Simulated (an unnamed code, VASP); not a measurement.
**MnSiO in VASP and in the unnamed code**

```
Mn Si O
1.0
     4.83709    0.00000    0.00000
     0.00000    4.83709    0.00000
     0.00000    0.00000    3.51653
Mn Si O
2 2 2
Direct
  0.50000 0.00000 0.49861
  0.00000 0.50000 0.50139
  0.00000 0.00000 0.50000
  0.50000 0.50000 0.50000
  0.50000 0.00000 0.99862
  0.00000 0.50000 0.00138
```

Alike in both runs: functional PBE; k mesh 4 × 4 × 5; occupations gaussian, width 0.2 eV; collinear spin.

The unnamed code relaxed the structure, and its values are those at the end. VASP's run is a single point on that final structure, the one shown.

```csv
,VASP,unnamed code
version,VASP 6.6.1,unnamed code
potentials or method,"VASP PAW PBE potentials, release 64 (Mn_pv, Si, O)","scalar-relativistic, plane waves, PAW"
plane-wave cutoff (eV),520,420
valence electrons in the cell,46,50
```

|  | VASP | unnamed code | unnamed code less VASP |
| --- | --- | --- | --- |
| gap on the k mesh at the Fermi level (eV) | none | none | - |
| pressure (GPa) | 0.5 | 0.2 | -0.32 |
| rms of the force components (eV/Å) | 0.006 | 0.006 | 0.0000 |
| net moment per atom (μB) | 0.53 | 0.53 | -0.005 |
| size of the moment on the site where the two differ most (μB) | 1.50 | 1.22 | -0.276 |

Site moments also hang on the region over which each program counts them. A gap of «none» marks a metal or a gap that the smearing closes. VASP's potentials hold 46 valence electrons a cell and the unnamed code's 50, so a difference there can come from the potentials and not from the codes.

Run times:

- unnamed code: 148 s of wall time on 1 thread of an Intel Xeon at 2.7 GHz, started by `dft run input.yaml --threads 1 --pin off --max-ram 2560MiB --backend cpu --events-out ev --progress --plain --runs-dir out`.

Each run was timed once on a host shared with other jobs, which can slow it. The unnamed code's time covers its whole relaxation, of 12 steps. The unnamed code was a development build.
